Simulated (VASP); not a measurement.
Wanted: the native input for a VASP 6.6.1 run.

| Property | Result |
| --- | --- |
| Task | single point |
| Functional | PBE |
| Potentials or basis | VASP PAW PBE potentials, release 64 (Hf_pv, Be, Si) |
| Cutoff | 520 eV |
| k mesh | 12 × 12 × 8 |
| Occupations | gaussian, width 0.1 eV |
| Spin | no spin polarisation |
| Dipole correction | no |
| Further INCAR settings | ALGO = Fast; EDIFF = 1e-07; NBANDS = 19 |

The structure of HfBe2Si2 lies in POSCAR:

```
HfBe2Si2
1.0
    3.2862248046     -1.8932802202      0.0076595690
    3.2862248046      1.8932802202      0.0076595690
   -0.7327411506      0.0000000000      5.7157647987
Hf Be Si
1 2 2
Direct
    0.0000000000      0.0000000000      0.0000000000
    0.2925221498      0.2925221498      0.6928790158
    0.7074778502      0.7074778502      0.3071209842
    0.3752839687      0.3752839687      0.3014594376
    0.6247160313      0.6247160313      0.6985405624
```

One way to write it, as run:

INCAR

```
  PREC = Accurate
  ENCUT = 520
  EDIFF = 1E-7
  ISMEAR = 0
  SIGMA = 0.1
  LREAL = F
  LASPH = T
  NELM = 60
  ALGO = Fast
  ISIF = 2
  LWAVE = F
  LCHARG = F
  GGA = PE
  NBANDS = 19
```

KPOINTS

```
regular mesh
0
Gamma
  12 12 8
```

Potentials or basis: VASP PAW PBE potentials, release 64 (Hf_pv, Be, Si).

The run is started by

```bash
$ cat potpaw_PBE.64/Hf_pv/POTCAR potpaw_PBE.64/Be/POTCAR potpaw_PBE.64/Si/POTCAR > POTCAR
$ mpirun -np 1 vasp_std > vasp.out
```

It gave:

The pressure is -0.1 GPa and the largest force is 0.008 eV/Å. The band gap on the k mesh is zero (bands 11 and 12 overlap by 1.49 eV).

Caveat: spin-orbit coupling is left out, which moves the levels of the heavy elements.

Wall time 4.6 min on 1 thread of Intel(R) Xeon(R) Platinum 8559C (Emerald Rapids) (shared host), peak memory 0.54 GiB.
